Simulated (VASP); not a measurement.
# Al2O3 (P-3m1) in VASP: further runs

Aim: see how the results for Al2O3 move with the level of theory and the settings. Levels: PBEsol, LDA. Tasks: relaxation of cell and atoms.

All numbers are computed with VASP 6.6.1; they aren't measurements. Logs are shortened: lines on timing, memory, paths and dates and some standing lists are left out, and cuts for length are marked.

### Step 1. The cell of the first run

It takes space group P-3m1 (No. 164, trigonal). The conventional cell has a = 3.017 Å, b = 3.017 Å, c = 7.575 Å, α = 90.00°, β = 90.00°, γ = 120.00°. Al (site symmetry 3m) has 4 O at 1.68 to 1.84 Å within 2.2 Å. O (site symmetry 3m) has 3 Al at 1.84 Å within 2.4 Å. Within 2.2 Å of O (site symmetry -3m) lie 2 Al at 1.68 Å.

### Step 2. Relaxation of cell and atoms, PBEsol

INCAR reads:

```
SYSTEM = Al2O3
PREC     = Accurate       ! precision mode
ENCUT    = 600            ! plane-wave cutoff, eV
EDIFF    = 1E-6           ! SCF threshold, eV
ISMEAR   = 0              ! smearing method
SIGMA    = 0.01           ! smearing width, eV
LREAL    = .FALSE.        ! projectors in reciprocal space
LASPH    = .TRUE.         ! aspherical terms in the spheres
NELM     = 60             ! most SCF steps
ALGO     = Normal         ! electronic algorithm
ISIF     = 3              ! what is computed and relaxed
LWAVE    = .FALSE.        ! write WAVECAR
LCHARG   = .FALSE.        ! write CHGCAR
GGA      = PS             ! functional
IBRION   = 2              ! ionic algorithm
NSW      = 60             ! ionic steps
EDIFFG   = -0.005         ! ionic threshold
```

KPOINTS reads:

```
regular mesh
0
G
  12 12 4
  0 0 0
```

POSCAR reads:

```
Al2O3
1.0
    3.0174830000      0.0000000000      0.0000000000
   -1.5087410000      2.6132170000      0.0000000000
    0.0000000000      0.0000000000      7.5746360000
Al O
2 3
Direct
    0.0000000000      0.0000000000      0.2779510000
    0.0000000000      0.0000000000      0.7220490000
    0.3333333333      0.6666666667      0.1994540000
    0.6666666667      0.3333333333      0.8005460000
    0.0000000000      0.0000000000      0.5000000000
```

Potentials or basis: VASP PAW PBE potentials, release 64 (Al, O).

The run is started by

```
cat potpaw_PBE.64/Al/POTCAR potpaw_PBE.64/O/POTCAR > POTCAR
mpirun -np 1 vasp_std > vasp.out
```

OUTCAR:

```text
SYSTEM = Al2O3
   PREC = Accurate
   ENCUT = 600
   EDIFF = 1E-6
   ISMEAR = 0
   LREAL = .FALSE.
   LASPH = .TRUE.
   NELM = 60
   ISIF = 3
   GGA = PS
   IBRION = 2
   NSW = 60
   EDIFFG = -0.005

 ion  position               nearest neighbor table
   1  0.000  0.000  0.278-   5 1.68   3 1.84   3 1.84   3 1.84   2 3.36
   2  0.000  0.000  0.722-   5 1.68   4 1.84   4 1.84   4 1.84   1 3.36
   3  0.333  0.667  0.199-   1 1.84   1 1.84   1 1.84
   4  0.667  0.333  0.801-   2 1.84   2 1.84   2 1.84
   5  0.000  0.000  0.500-   1 1.68   2 1.68

  LATTYP: Found a hexagonal cell.
 ALAT       =     3.0174830000
 C/A-ratio  =     2.5102497678

  Lattice vectors:

 A1 = (   3.0174830000,   0.0000000000,   0.0000000000)
 A2 = (  -1.5087410000,   2.6132170000,   0.0000000000)
 A3 = (   0.0000000000,   0.0000000000,   7.5746360000)

Analysis of symmetry for initial positions (statically):
=====================================================================
 Subroutine PRICEL returns:
 Original cell was already a primitive cell.

 Routine SETGRP: Setting up the symmetry group for a
 hexagonal supercell.

 Subroutine GETGRP returns: Found 12 space group operations
 (whereof 12 operations were pure point group operations)
 out of a pool of 24 trial point group operations.

The static configuration has the point symmetry D_3d.

Analysis of symmetry for dynamics (positions and initial velocities):
=====================================================================
 Subroutine PRICEL returns:
 Original cell was already a primitive cell.

 Routine SETGRP: Setting up the symmetry group for a
 hexagonal supercell.

 Subroutine GETGRP returns: Found 12 space group operations
 (whereof 12 operations were pure point group operations)
 out of a pool of 24 trial point group operations.

The dynamic configuration has the point symmetry D_3d.

 Subroutine INISYM returns: Found 12 space group operations
 (whereof 12 operations are pure point group operations),
 and found     1 'primitive' translations

----------------------------------------------------------------------------------------

                                     Primitive cell

  volume of cell :      59.7286

  direct lattice vectors                    reciprocal lattice vectors
     3.017483000  0.000000000  0.000000000     0.331402033  0.191334985  0.000000000
    -1.508741000  2.613217000  0.000000000     0.000000000  0.382670096  0.000000000
     0.000000000  0.000000000  7.574636000     0.000000000  0.000000000  0.132019545

  length of vectors
     3.017483000  3.017482808  7.574636000     0.382670072  0.382670096  0.132019545

[... 107 lines left out ...]
  volume/ion in A,a.u.               =      11.95        80.61
  Fermi-wavevector in a.u.,A,eV,Ry     =   1.208049  2.282882 19.856103  1.459382
  Thomas-Fermi vector in A             =   2.343668
   LORBIT       =      0    0 simple, 1 ext, 2 COOP (PROOUT), +10 PAW based schemes
   GGA     = PS    functional components
   LHFCALC =     F    Hartree Fock is set to
   AEXX    =    0.0000 exact exchange contribution
   IVDW    =     0    specifies the selected vdW correction
   LEPSILON=     F    determine dielectric tensor
   LRPA    =     F    only Hartree local field effects (RPA)
 conjugate gradient relaxation of ions
 non-spin polarized calculation
 Gauss-broadening in eV      SIGMA  =   0.01
  energy-cutoff  :      600.00
  volume of cell :       59.73
 maximum number of plane-waves:      2025
   NGX = 13   NGY = 13   NGZ = 31

--------------------------------------- Ionic step        1  -------------------------------------------

 number of electron      24.0000008 magnetization

 Free energy of the ion-electron system (eV)
  ---------------------------------------------------
  ext. energy  EPLUGINS =         0.00000000
  ---------------------------------------------------
  free energy    TOTEN  =       -37.73666018 eV

  energy without entropy =      -37.73666018  energy(sigma->0) =      -37.73666018

------------------------ aborting loop because EDIFF is reached ----------------------------------------

  FORCE on cell =-STRESS in cart. coord.  units (eV):
  Direction    XX          YY          ZZ          XY          YZ          ZX
  --------------------------------------------------------------------------------------
  -------------------------------------------------------------------------------------
  Total       -1.5410146     -1.5410147     -1.0505892     -0.0000003      0.0000000      0.0000000
  in kB      -41.3366478    -41.3366499    -28.1813258     -0.0000079      0.0000000      0.0000000
  external PRESSURE =     -36.9515412 kB  Pullay stress =       0.0000000 kB
[... 98 lines left out ...]
  FREE ENERGIE OF THE ION-ELECTRON SYSTEM (eV)
  ---------------------------------------------------
  free  energy   TOTEN  =       -37.7532888076 eV

  energy  without entropy=      -37.7532888076  energy(sigma->0) =      -37.75328881

 E-fermi :   3.9734     XC(G=0): -10.0154

 val. band max:        3.9301290633   @ k =   0.0000   0.0000   0.0000
 cond. band min:       6.2674558736   @ k =   0.0000   0.0000   0.0000
 fundamental gap:      2.3373268103
 Fermi energy:         3.9734321631

 k-point     1 :       0.0000    0.0000    0.0000
  band No.  band energies     occupation
      1     -15.7895      2.00000
      2     -15.5928      2.00000
      3     -12.9480      2.00000
      4      -2.0647      2.00000
      5      -0.7158      2.00000
      6       0.1256      2.00000
[... 435 lines left out ...]
      5      -0.9592      2.00000
      6      -0.8213      2.00000
[... 8 lines left out ...]
     15      11.3081      0.00000
     16      13.2006      0.00000

 [... further k-points ...]

[... ionic steps 4 to 23 ...]

--------------------------------------- Ionic step       24  -------------------------------------------

 number of electron      24.0000008 magnetization

------------------------ aborting loop because EDIFF is reached ----------------------------------------
[... 73 lines left out ...]
--------------------------------------- Ionic step       26  -------------------------------------------

 number of electron      24.0000008 magnetization

 Free energy of the ion-electron system (eV)
  ---------------------------------------------------
  ext. energy  EPLUGINS =         0.00000000
  ---------------------------------------------------
  free energy    TOTEN  =       -37.75533208 eV

  energy without entropy =      -37.75533208  energy(sigma->0) =      -37.75533208

 E-fermi :   3.9021     XC(G=0):  -9.8957

 val. band max:        3.7798903191   @ k =   0.0000   0.0000   0.0000
 cond. band min:       6.1169741493   @ k =   0.0000   0.0000   0.0000
 fundamental gap:      2.3370838302
 Fermi energy:         3.9021115829

 k-point     1 :       0.0000    0.0000    0.0000
  band No.  band energies     occupation
      1     -15.9340      2.00000
      2     -15.7587      2.00000
      3     -13.0952      2.00000
      4      -2.2317      2.00000
      5      -0.8073      2.00000
      6      -0.0303      2.00000
[... 479 lines left out ...]
  FREE ENERGIE OF THE ION-ELECTRON SYSTEM (eV)
  ---------------------------------------------------
  free  energy   TOTEN  =       -37.7553320821 eV

  energy  without entropy=      -37.7553320821  energy(sigma->0) =      -37.75533208

 reached required accuracy - stopping structural energy minimisation
```

Wall time 14 min (1 thread of Oxide Virtual Turin-like, shared host); peak memory 0.19 GiB.

Results:

| Property | Result |
| --- | --- |
| Free energy | -37.7553 eV |
| Relaxed volume | 11.91 Å³/atom |
| Relaxed cell | a = 2.989 Å, b = 2.989 Å, c = 7.697 Å, α = 90.00°, β = 90.00°, γ = 120.00° |
| Space group after relaxing (to 0.1 Å) | P-3m1 (No. 164) |
| Energy gained by relaxing | 3.7 meV/atom |
| Ionic steps | 26 |
| Pressure after relaxing | 0.0 GPa |
| Largest force after relaxing | 0.003 eV/Å |
| Band gap on the k mesh | 2.34 eV |

Forces in eV/Å, atoms in the order of the input:
```
Al   0.000  0.000  0.003
Al   0.000  0.000 -0.003
O    0.000  0.000 -0.003
O    0.000  0.000  0.003
O    0.000  0.000  0.000
```

The path:
| step | energy change (eV) | largest force (eV/Å) | pressure (GPa) | volume (Å³) |
| --- | --- | --- | --- | --- |
| 1 | 0.0000 | 0.1892 | -3.70 | 59.73 |
| 2 | -0.0040 | 0.2141 | 3.60 | 57.38 |
| 3 | -0.0166 | 0.0657 | 0.06 | 58.45 |
| 4 | -0.0161 | 0.2622 | -0.04 | 58.39 |
| 5 | -0.0172 | 0.0715 | 0.01 | 58.43 |
| 6 | -0.0175 | 0.0160 | 0.03 | 58.42 |
| 7 | -0.0175 | 0.0187 | 0.03 | 58.42 |
| 8 | -0.0176 | 0.0180 | 0.04 | 58.43 |
| 9 | -0.0177 | 0.0170 | 0.06 | 58.48 |
| 10 | -0.0178 | 0.0146 | 0.09 | 58.56 |
| 11 | -0.0181 | 0.0423 | 0.16 | 58.73 |
| 12 | -0.0182 | 0.0997 | 0.31 | 59.07 |
| 13 | -0.0182 | 0.0995 | 0.36 | 59.08 |
| 14 | -0.0182 | 0.0961 | 0.35 | 59.09 |
| 15 | -0.0183 | 0.0908 | 0.34 | 59.11 |
| 16 | -0.0184 | 0.0801 | 0.32 | 59.15 |
| 17 | -0.0185 | 0.0589 | 0.28 | 59.24 |
| 18 | -0.0186 | 0.0180 | 0.18 | 59.41 |
| 19 | -0.0186 | 0.0226 | 0.18 | 59.47 |
| 20 | -0.0186 | 0.0292 | 0.11 | 59.60 |
| 21 | -0.0186 | 0.0254 | 0.15 | 59.52 |
| 22 | -0.0186 | 0.0246 | 0.15 | 59.50 |
| 23 | -0.0186 | 0.0215 | 0.13 | 59.51 |
| 24 | -0.0187 | 0.0123 | 0.05 | 59.53 |
| 25 | -0.0187 | 0.0064 | -0.10 | 59.57 |
| 26 | -0.0187 | 0.0035 | -0.02 | 59.55 |

Final structure:
```
Al O
1.0
     2.98880    0.00000    0.00000
    -1.49440    2.58838    0.00000
     0.00000    0.00000    7.69721
Al O
2 3
Direct
  0.00000 0.00000 0.28259
  0.00000 0.00000 0.71741
  0.33333 0.66667 0.20556
  0.66667 0.33333 0.79444
  0.00000 0.00000 0.50000
```

Caveat: the PAW data sets were made with another functional, which shifts forces and pressure a little. A k mesh can miss the band edges.

### Step 3. Relaxation of cell and atoms, LDA

INCAR reads:

```
SYSTEM = Al2O3
  PREC = Accurate
  ENCUT = 600
  EDIFF = 1E-6
  ISMEAR = 0
  SIGMA = 0.01
  LREAL = .FALSE.
  LASPH = .TRUE.
  NELM = 80
  ALGO = Normal
  ISIF = 3
  LWAVE = .FALSE.
  LCHARG = .FALSE.
  IBRION = 2
  NSW = 60
  EDIFFG = -0.005
```

KPOINTS is that of step 2.

POSCAR is that of step 2.

Potentials or basis: VASP PAW LDA potentials, release 64 (Al, O).

The run is started by

```
cat potpaw_LDA.64/Al/POTCAR potpaw_LDA.64/O/POTCAR > POTCAR
mpirun -np 1 vasp_std > vasp.out
```

Run time: 11 min. Hardware: 1 thread of Oxide Virtual Turin-like, shared host; peak memory 0.17 GiB.

Results (log left out):

```yaml
Free_energy: -39.7729 eV
Relaxed_volume: 11.08 Å³/atom
Relaxed_cell: a = 2.965 Å, b = 2.965 Å, c = 7.278 Å, α = 90.00°, β = 90.00°, γ = 120.00°
Space_group_after_relaxing_to_0.1_Å: P-3m1 (No. 164)
Energy_gained_by_relaxing: 15.6 meV/atom
Ionic_steps: 22
Pressure_after_relaxing: 0.0 GPa
Band_gap_on_the_k_mesh: 2.44 eV
```

Step by step:
```csv
step,energy change (eV),largest force (eV/Å),pressure (GPa),volume (Å³)
1,0.0000,0.4309,-7.81,59.73
2,-0.0017,0.6552,8.79,54.84
3,-0.0698,0.2540,-0.14,57.19
4,-0.0641,0.5765,-0.15,56.93
5,-0.0719,0.0945,-0.17,57.10
6,-0.0725,0.0535,-0.06,57.00
7,-0.0726,0.0410,0.03,56.93
8,-0.0729,0.0383,-0.08,56.91
9,-0.0737,0.0288,-0.41,56.84
10,-0.0743,0.0680,-1.08,56.71
11,-0.0744,0.0685,-1.07,56.69
12,-0.0746,0.0678,-1.05,56.65
13,-0.0750,0.0666,-1.00,56.57
14,-0.0757,0.0637,-0.89,56.41
15,-0.0767,0.0591,-0.69,56.10
16,-0.0773,0.1141,-0.23,55.46
17,-0.0774,0.1031,-0.34,55.59
18,-0.0778,0.0196,-0.20,55.50
19,-0.0778,0.0174,-0.15,55.46
20,-0.0778,0.0153,-0.14,55.46
21,-0.0778,0.0052,-0.05,55.44
22,-0.0778,0.0016,0.00,55.42
```

Final structure:
```cif
data_structure
_symmetry_space_group_name_H-M 'P 1'
_symmetry_Int_Tables_number 1
_cell_length_a 2.9653
_cell_length_b 2.9653
_cell_length_c 7.2780
_cell_angle_alpha 90.000
_cell_angle_beta 90.000
_cell_angle_gamma 120.000
_cell_volume 55.42
loop_
_atom_site_label
_atom_site_type_symbol
_atom_site_fract_x
_atom_site_fract_y
_atom_site_fract_z
_atom_site_occupancy
Al1 Al 0.00000 0.00000 0.27150 1
Al2 Al 0.00000 0.00000 0.72850 1
O1 O 0.33333 0.66667 0.19141 1
O2 O 0.66667 0.33333 0.80859 1
O3 O 0.00000 0.00000 0.50000 1
```

Levels at points of the mesh, in eV from the valence-band top:
```
           k point  band 8  band 9  band 10  band 11  band 12  band 13  band 14  band 15  band 16
(0.00, 0.00, 0.00)   -3.89   -3.89    -2.36     0.00     0.00     2.44     4.60     7.49    10.66
(0.50, 0.00, 0.00)   -4.48   -3.72    -3.26    -1.95    -0.54     4.34     6.23     8.18     9.14
(0.00, 0.00, 0.50)   -3.88   -3.73    -3.39     0.00     0.00     3.41     3.66     8.22     9.01
(0.50, 0.00, 0.50)   -4.53   -3.60    -3.59    -1.84    -0.53     4.97     5.37     8.27     8.64
```

A k mesh can miss the band edges.
